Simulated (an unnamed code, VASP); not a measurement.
## Hg: VASP beside the unnamed code

```
Hg
1.0
     0.00000    3.14637    3.14637
     3.14637    0.00000    3.14637
     3.14637    3.14637    0.00000
Hg
2
Direct
  0.12500 0.12500 0.12500
  0.87500 0.87500 0.87500
```

Alike in both runs: task relaxation of cell and atoms; functional PBE; k mesh 9 × 9 × 9; occupations fermi-dirac, width 0.1 eV; no spin polarisation.

|  | VASP | unnamed code |
| --- | --- | --- |
| version | VASP 6.6.1 | unnamed code |
| potentials or method | VASP PAW PBE potentials, release 64 (Hg), cutoff 600 eV | plane waves (420 eV) with PAW, scalar-relativistic |
| valence electrons in the cell | 24 | 40 |

|  | VASP | unnamed code | unnamed code less VASP |
| --- | --- | --- | --- |
| relaxed volume (Å³/atom) | 56.29 | 53.38 | -2.910 |
| relaxed cell length with the largest relative difference (Å) | 5.420 | 5.325 | -0.0951 |

One of these differences is far larger than is usual between the two programs; its cause wasn't traced. VASP's potentials hold 24 valence electrons a cell and the unnamed code's 40, so a difference there can come from the potentials and not from the codes.

Neither program's run includes spin-orbit coupling. Noted on VASP's run: the volume moved by over 15 %.

Cost of the runs:

- unnamed code: 49 s of wall time on 1 thread of an Intel Xeon Platinum 8259CL (Skylake/Cascade Lake), started by `dft run input.yaml --threads 1 --pin off --max-ram 3584MiB --backend cpu --events-out ev --progress --plain --runs-dir out`.

Each time is that of a single run on a shared host, so it is rough. The unnamed code's time covers its whole relaxation, of 13 steps. The unnamed code was a development build.
